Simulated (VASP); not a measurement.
Crystal: TiSi (CsCl type).

```
Ti Si
1.0
     2.94901    0.00000    0.00000
     0.00000    2.94901    0.00000
     0.00000    0.00000    2.94901
Ti Si
1 1
Direct
  0.00000 0.00000 0.00000
  0.50000 0.50000 0.50000
```

| Quantity | Value |
| --- | --- |
| Program | VASP 6.6.1 |
| Task | relaxation of cell and atoms |
| Functional | PBE |
| Potentials or basis | VASP PAW PBE potentials, release 64 (Ti_sv, Si) |
| Cutoff | 500 eV |
| k mesh | 14 × 14 × 14 |
| Occupations | fermi-dirac, width 0.05 eV |
| Spin | no spin polarisation |

At the start: pressure 27.7 GPa; volume 12.82 Å³/atom.

Question: Where does the relaxation end?

Answer: Over 4 steps the energy falls by 171.8 meV/atom and the volume is 15.07 Å³/atom (+17.5 %); space group Pm-3m (No. 221, to 0.1 Å) before and after.

The path:
| step | energy change (eV) | largest force (eV/Å) | pressure (GPa) | volume (Å³) |
| --- | --- | --- | --- | --- |
| 1 | 0.0000 | 0.0000 | 27.69 | 25.65 |
| 2 | -0.1237 | 0.0000 | -13.51 | 34.78 |
| 3 | -0.3434 | 0.0000 | -0.35 | 30.24 |
| 4 | -0.3435 | 0.0000 | 0.05 | 30.14 |

Final structure:
```
Ti Si
1.0
     3.11214    0.00000    0.00000
     0.00000    3.11214    0.00000
     0.00000    0.00000    3.11214
Ti Si
1 1
Direct
  0.00000 0.00000 0.00000
  0.50000 0.50000 0.50000
```

Caveat: the volume moved by over 15 % at a fixed basis, so the end points are rough.

The PBE cell relaxation behind this (2 atoms in its input) took 1.8 min (wall time) on one MPI rank of Intel Xeon 8481C. Launch command: `mpirun -np 1 vasp_std > vasp.out`. The host was shared with other jobs.
